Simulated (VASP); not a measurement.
# WSe2 (r_r2.a) in VASP: single point with r2SCAN+rVV10

Aim: the single point of WSe2 (r_r2.a) with r2SCAN+rVV10.

Program: VASP 6.6.1. These are calculated values, not measurements. Logs are shortened: lines on timing, memory, paths and dates and some standing lists are left out, and cuts for length are marked.

## (1) The cell of the first run

The cell holds a slab with vacuum, 3 atoms: a = 3.330 Å, b = 3.330 Å, c = 21.560 Å, α = 90.00°, β = 90.00°, γ = 120.00°.

## (2) Single point, r2SCAN+rVV10

Contents of POSCAR:

```
WSe2
1.0
    3.3303547932      0.0000000000      0.0000000000
   -1.6651773966      2.8841718545      0.0000000000
    0.0000000000      0.0000000000     21.5600000000
Se W
2 1
Direct
    0.6666666667      0.3333333333      0.3378052883
    0.6666666667      0.3333333333      0.4912042261
    0.3333333333      0.6666666667      0.4144850507
```

Contents of INCAR.step1:

```
SYSTEM = WSe2
PREC = Accurate
ENCUT = 440
ISMEAR = 0
SIGMA = 0.04
LREAL = .FALSE.
LASPH = .TRUE.
NELM = 120
LDIPOL = .TRUE.
IDIPOL = 3
DIPOL = 0.5 0.5 0.414
NBANDS = 20
GGA = PE
ALGO = Normal
EDIFF = 1E-5
LWAVE = .TRUE.
LCHARG = .FALSE.
GGA_COMPAT = .FALSE.
NELMDL = -8
```

Contents of INCAR.step2:

```
SYSTEM = WSe2
PREC = Accurate
ENCUT = 440
EDIFF = 1E-6
ISMEAR = 0
SIGMA = 0.04
LREAL = .FALSE.
LASPH = .TRUE.
NELM = 120
ALGO = Normal
ISIF = 2
LWAVE = .FALSE.
LCHARG = .FALSE.
LDIPOL = .TRUE.
IDIPOL = 3
DIPOL = 0.5 0.5 0.414
METAGGA = R2SCAN
LMIXTAU = .TRUE.
LUSE_VDW = .TRUE.
IVDW_NL = 2
BPARAM = 11.95
CPARAM = 0.0093
NBANDS = 20
ISTART = 1
GGA_COMPAT = .FALSE.
```

Contents of KPOINTS:

```
Automatic mesh
0
G
  12 12 1
  0 0 0
```

Potentials or basis: VASP PAW PBE potentials, release 64 (Se, W_sv).

Launch:

```console
$ cat potpaw_PBE.64/Se/POTCAR potpaw_PBE.64/W_sv/POTCAR > POTCAR
$ cp INCAR.step1 INCAR
$ mpirun -np 1 vasp_std > vasp.out
$ cp INCAR.step2 INCAR
$ mpirun -np 1 vasp_std > vasp.out
```

OUTCAR:

```text
SYSTEM = WSe2
   PREC = Accurate
   ENCUT = 440
   EDIFF = 1E-6
   ISMEAR = 0
   LREAL = .FALSE.
   LASPH = .TRUE.
   NELM = 120
   ISIF = 2
   METAGGA = R2SCAN
   IVDW_NL = 2
   BPARAM = 11.95
   ISTART = 1

 ion  position               nearest neighbor table
   1  0.667  0.333  0.338-   3 2.54   3 2.54   3 2.54
   2  0.667  0.333  0.491-   3 2.54   3 2.54   3 2.54
   3  0.333  0.667  0.414-   1 2.54   1 2.54   1 2.54   2 2.54   2 2.54   2 2.54

  LATTYP: Found a hexagonal cell.
 ALAT       =     3.3303547932
 C/A-ratio  =     6.4737847283

  Lattice vectors:

 A1 = (   3.3303547932,   0.0000000000,   0.0000000000)
 A2 = (  -1.6651773966,   2.8841718545,   0.0000000000)
 A3 = (   0.0000000000,   0.0000000000,  21.5600000000)

Analysis of symmetry for initial positions (statically):
=====================================================================
 Subroutine PRICEL returns:
 Original cell was already a primitive cell.

 Routine SETGRP: Setting up the symmetry group for a
 hexagonal supercell.

 Subroutine GETGRP returns: Found  6 space group operations
 (whereof  6 operations were pure point group operations)
 out of a pool of 24 trial point group operations.

The static configuration has the point symmetry C_3v.

Analysis of symmetry for dynamics (positions and initial velocities):
=====================================================================
 Subroutine PRICEL returns:
 Original cell was already a primitive cell.

 Routine SETGRP: Setting up the symmetry group for a
 hexagonal supercell.

 Subroutine GETGRP returns: Found  6 space group operations
 (whereof  6 operations were pure point group operations)
 out of a pool of 24 trial point group operations.

The dynamic configuration has the point symmetry C_3v.

 Subroutine INISYM returns: Found  6 space group operations
 (whereof  6 operations are pure point group operations),
 and found     1 'primitive' translations

----------------------------------------------------------------------------------------

                                     Primitive cell

  volume of cell :     207.0906

  direct lattice vectors                    reciprocal lattice vectors
     3.330354793  0.000000000  0.000000000     0.300268308  0.173359989  0.000000000
    -1.665177397  2.884171854  0.000000000     0.000000000  0.346719977  0.000000000
     0.000000000  0.000000000 21.560000000     0.000000000  0.000000000  0.046382189

  length of vectors
     3.330354793  3.330354793 21.560000000     0.346719977  0.346719977  0.046382189

  position of ions in fractional coordinates (direct lattice)
     0.666666667  0.333333333  0.337805288
     0.666666667  0.333333333  0.491204226
     0.333333333  0.666666667  0.414485051

  ion indices of the primitive-cell ions
   primitive index   ion index
                 1           1
                 2           2
                 3           3

----------------------------------------------------------------------------------------

 KPOINTS: Automatic mesh

Automatic generation of k-mesh.
 Grid dimensions read from file:
 generate k-points for:   12   12    1

 Generating k-lattice:

  Cartesian coordinates                     Fractional coordinates (reciprocal lattice)
     0.025022359  0.014446666  0.000000000     0.083333333  0.000000000  0.000000000
     0.000000000  0.028893331  0.000000000     0.000000000  0.083333333  0.000000000
     0.000000000  0.000000000  0.046382189     0.000000000  0.000000000  1.000000000

  Length of vectors
     0.028893331  0.028893331  0.046382189

  Shift w.r.t. Gamma in fractional coordinates (k-lattice)
     0.000000000  0.000000000  0.000000000

 Subroutine IBZKPT returns following result:
 ===========================================

 Found     19 irreducible k-points:

 Following reciprocal coordinates:
            Coordinates               Weight
  0.000000  0.000000  0.000000      1.000000
  0.083333  0.000000  0.000000      6.000000
  0.166667  0.000000  0.000000      6.000000
  0.250000  0.000000  0.000000      6.000000
  0.333333  0.000000  0.000000      6.000000
  0.416667  0.000000  0.000000      6.000000
[... 11 lines left out ...]
  0.333333  0.250000  0.000000     12.000000
  0.333333  0.333333  0.000000      2.000000
   k-points           NKPTS =     19   k-points in BZ     NKDIM =     19   number of bands    NBANDS=     20
   number of dos      NEDOS =    301   number of ions     NIONS =      3
   total plane-waves  NPLWV =  86400
   dimension x,y,z NGX =    24 NGY =   24 NGZ =  150
   dimension x,y,z NGXF=    48 NGYF=   48 NGZF=  300
   ions per type =               2   1
   NGX,Y,Z   is equivalent  to a cutoff of  11.98, 11.98, 11.57 a.u.
   NGXF,Y,Z  is equivalent  to a cutoff of  23.96, 23.96, 23.13 a.u.
 SYSTEM =  WSe2
   PREC   = accura    normal or accurate (medium, high low for compatibility)
   ISTART =      1    job   : 0-new  1-cont  2-samecut
   ICHARG =      0    charge: 1-file 2-atom 10-const
   ISPIN  =      1    spin polarized calculation?
   LNONCOLLINEAR =      F non collinear calculations
   LSORBIT =      F    spin-orbit coupling
   LASPH  =      T    aspherical Exc in radial PAW
   ENCUT  =  440.0 eV  32.34 Ry    5.69 a.u.   5.70  5.70 36.87*2*pi/ulx,y,z
   NELM   =    120;   NELMIN=  2; NELMDL=  0     # of ELM steps
   EDIFF  = 0.1E-05   stopping-criterion for ELM
   LREAL  =      F    real-space projection
   EDIFFG = 0.1E-04   stopping-criterion for IOM
   NSW    =      0    number of steps for IOM
   IBRION =     -1    ionic relax: 0-MD 1-quasi-New 2-CG
   NFREE  =      0    steps in history (QN), initial steepest desc. (CG)
   ISIF   =      2    stress and relaxation
   ISYM   =      2    0-nonsym 1-usesym 2-fastsym
   POTIM  = 0.5000    time-step for ionic-motion
   TEBEG  =    0.0;   TEEND  =   0.0 temperature during run
   PSTRESS=    0.0 pullay stress
   NELECT =      26.0000    total number of electrons
   NUPDOWN=      -1.0000    fix difference up-down
   EMIN   =  10.00;   EMAX   =-10.00  energy-range for DOS
   EFERMI =   0.00;   METHOD = LEGACY
   ISMEAR =     0;   SIGMA  =   0.04  broadening in eV -4-tet -1-fermi 0-gaus
   EFERMI_NEDOS =   21; number of points for ismear=-14 and -15
   IALGO  =     38    algorithm
   IMIX   =      4    mixing-type and parameters
     AMIX     =   0.40;   BMIX     =  1.00
     AMIX_MAG =   1.60;   BMIX_MAG =  1.00
  volume/ion in A,a.u.               =      69.03       465.84
  Fermi-wavevector in a.u.,A,eV,Ry     =   0.819746  1.549095  9.142884  0.671983
  Thomas-Fermi vector in A             =   1.930605
   LORBIT       =      0    0 simple, 1 ext, 2 COOP (PROOUT), +10 PAW based schemes
   METAGGA = R2SCAN    functional components
   LHFCALC =     F    Hartree Fock is set to
   AEXX    =    0.0000 exact exchange contribution
   IVDW_NL    =     2    kernel type
   BPARAM     =11.9500
   IVDW    =     0    specifies the selected vdW correction
   LEPSILON=     F    determine dielectric tensor
   LRPA    =     F    only Hartree local field effects (RPA)
 non-spin polarized calculation
 Gauss-broadening in eV      SIGMA  =   0.04
  energy-cutoff  :      440.00
  volume of cell :      207.09
 maximum number of plane-waves:      4369
 NGX is ok and might be reduce to    24
   NGX = 11   NGY = 11   NGZ = 73

 number of electron      25.9999998 magnetization

 dipolmoment           0.000000      0.000000     -0.000035 electrons x Angstroem

 Free energy of the ion-electron system (eV)
  ---------------------------------------------------
  ext. energy  EPLUGINS =         0.00000000
  ---------------------------------------------------
  free energy    TOTEN  =       -81.05964693 eV

  energy without entropy =      -81.05964693  energy(sigma->0) =      -81.05964693

 E-fermi :  -1.9424     XC(G=0):  -3.7301

 val. band max:       -2.1136153222   @ k =   0.3333   0.3333   0.0000
 cond. band min:      -0.5344832896   @ k =   0.3333   0.3333   0.0000
 fundamental gap:      1.5791320326
 Fermi energy:        -1.9423707566

 k-point     1 :       0.0000    0.0000    0.0000
  band No.  band energies     occupation
      1     -78.1163      2.00000
      2     -41.6848      2.00000
      3     -41.5975      2.00000
      4     -41.5975      2.00000
      5     -17.4647      2.00000
      6     -16.0829      2.00000
[... 12 lines left out ...]
     19       3.2753      0.00000
     20       3.4575      0.00000

 k-point     2 :       0.0833    0.0000    0.0000
  band No.  band energies     occupation
      1     -78.1156      2.00000
      2     -41.6819      2.00000
      3     -41.6125      2.00000
      4     -41.6011      2.00000
      5     -17.3599      2.00000
      6     -16.0330      2.00000
[... 12 lines left out ...]
     19       3.4085      0.00000
     20       3.7037      0.00000

 k-point     3 :       0.1667    0.0000    0.0000
  band No.  band energies     occupation
      1     -78.1138      2.00000
      2     -41.6739      2.00000
      3     -41.6533      2.00000
      4     -41.6106      2.00000
      5     -17.0599      2.00000
      6     -15.8907      2.00000
[... 12 lines left out ...]
     19       3.7898      0.00000
     20       4.2033      0.00000

 k-point     4 :       0.2500    0.0000    0.0000
  band No.  band energies     occupation
      1     -78.1113      2.00000
      2     -41.7085      2.00000
      3     -41.6630      2.00000
      4     -41.6237      2.00000
      5     -16.6106      2.00000
      6     -15.6801      2.00000
[... 314 lines left out ...]
 k-point    18 :       0.3333    0.2500    0.0000
  band No.  band energies     occupation
      1     -78.1054      2.00000
      2     -41.7795      2.00000
      3     -41.7129      2.00000
      4     -41.6371      2.00000
      5     -15.2850      2.00000
      6     -15.0632      2.00000
[... 12 lines left out ...]
     19       5.3389      0.00000
     20       6.8760      0.00000

 k-point    19 :       0.3333    0.3333    0.0000
  band No.  band energies     occupation
      1     -78.1051      2.00000
      2     -41.7628      2.00000
      3     -41.7387      2.00000
      4     -41.6357      2.00000
      5     -15.1992      2.00000
      6     -15.0197      2.00000
[... 12 lines left out ...]
     19       4.5879      0.00000
     20       7.1610      0.00000

------------------------ aborting loop because EDIFF is reached ----------------------------------------

 vacuum level on the upper side and lower side of the slab       (xc-potential included)         0.030         0.037

  FORCE on cell =-STRESS in cart. coord.  units (eV):
  Direction    XX          YY          ZZ          XY          YZ          ZX
  --------------------------------------------------------------------------------------
  -------------------------------------------------------------------------------------
  Total       -0.6383633     -0.6383633      0.2235914     -0.0000000      0.0000000      0.0000000
  in kB       -4.9387617     -4.9387617      1.7298372     -0.0000000      0.0000000      0.0000000
  external PRESSURE =      -2.7158954 kB  Pullay stress =       0.0000000 kB

 VOLUME and BASIS-vectors are now :
 -----------------------------------------------------------------------------
  energy-cutoff  :      440.00
  volume of cell :      207.09
      direct lattice vectors                 reciprocal lattice vectors
     3.330354793  0.000000000  0.000000000     0.300268308  0.173359989  0.000000000
    -1.665177397  2.884171854  0.000000000     0.000000000  0.346719977  0.000000000
     0.000000000  0.000000000 21.560000000     0.000000000  0.000000000  0.046382189

 POSITION                                       TOTAL-FORCE (eV/Angst)
 -----------------------------------------------------------------------------------
      1.66518      0.96139      7.28308         0.000000      0.000000     -0.081627
      1.66518      0.96139     10.59036        -0.000000      0.000000      0.068967
     -0.00000      1.92278      8.93630         0.000000      0.000000      0.012660
 -----------------------------------------------------------------------------------
    total drift:                                0.000000      0.000000      0.000090

  FREE ENERGIE OF THE ION-ELECTRON SYSTEM (eV)
  ---------------------------------------------------
  free  energy   TOTEN  =       -81.0596469307 eV

  energy  without entropy=      -81.0596469307  energy(sigma->0) =      -81.05964693

 vacuum level on the upper side and lower side of the slab         3.315         3.319
```

Wall time 6.8 min (1 thread of Intel Xeon Platinum 8488C (Sapphire Rapids), shared host); peak memory 0.63 GiB.

Results:

| Item | Value |
| --- | --- |
| Free energy | -81.0596 eV |
| Largest force | 0.082 eV/Å |
| Band gap on the k mesh | 1.58 eV, direct |

Forces on the atoms (eV/Å):
```
Se   0.000  0.000 -0.082
Se   0.000  0.000  0.069
W    0.000  0.000  0.013
```

Levels at points of the mesh, in eV from the valence-band top:
| k point | band 9 | band 10 | band 11 | band 12 | band 13 | band 14 | band 15 | band 16 | band 17 | band 18 |
| --- | --- | --- | --- | --- | --- | --- | --- | --- | --- | --- |
| (0.00, 0.00, 0.00) | -2.59 | -2.16 | -1.42 | -1.42 | -0.19 | 3.06 | 3.06 | 3.26 | 3.26 | 4.84 |
| (0.50, 0.00, 0.00) | -4.35 | -3.21 | -2.17 | -1.14 | -1.00 | 2.45 | 2.86 | 4.05 | 4.65 | 4.77 |

Caveat: the PAW data sets were made with another functional, which shifts forces and pressure a little; spin-orbit coupling is left out, which moves the levels of the heavy elements.
